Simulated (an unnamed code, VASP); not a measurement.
## CaGaH in VASP and in the unnamed code

```xyz
6
Lattice="3.4782 0.0000 0.0000 0.0000 3.4782 0.0000 0.0000 0.0000 7.3636" Properties=species:S:1:pos:R:3 pbc="T T T"
Ga    0.0000    1.7391    0.6178
Ga    1.7391    0.0000    6.7458
Ca    0.0000    1.7391    4.7885
Ca    1.7391    0.0000    2.5750
H     0.0000    1.7391    2.4300
H     1.7391    0.0000    4.9336
```

Alike in both runs: task single point; functional r2SCAN; k mesh 5 × 5 × 3; no spin polarisation.

```csv
,VASP,unnamed code
version,VASP 6.6.1,unnamed code
potentials or method,"VASP PAW PBE potentials, release 64 (Ga_d, Ca_sv, H)",PAW plane waves
plane-wave cutoff (eV),520,500
occupations,"fermi-dirac, width 0.1 eV",fermi-dirac
valence electrons in the cell,48,48
```

```tsv
	VASP	unnamed code	unnamed code less VASP
gap on the k mesh at the Fermi level (eV)	none	none	-
pressure (GPa)	9.1	8.9	-0.20
traceless stress, the component that is largest in VASP (GPa)	9.31	9.23	-0.079
rms of the force components (eV/Å)	0.808	0.806	-0.0021
```

VASP's potentials were made for PBE, not for r2SCAN. Atom by atom the forces differ by 0.004 eV/Å (rms over components). A gap of «none» marks a metal or a gap that the smearing closes.

The k mesh is coarse, so the values compare programs but aren't converged.
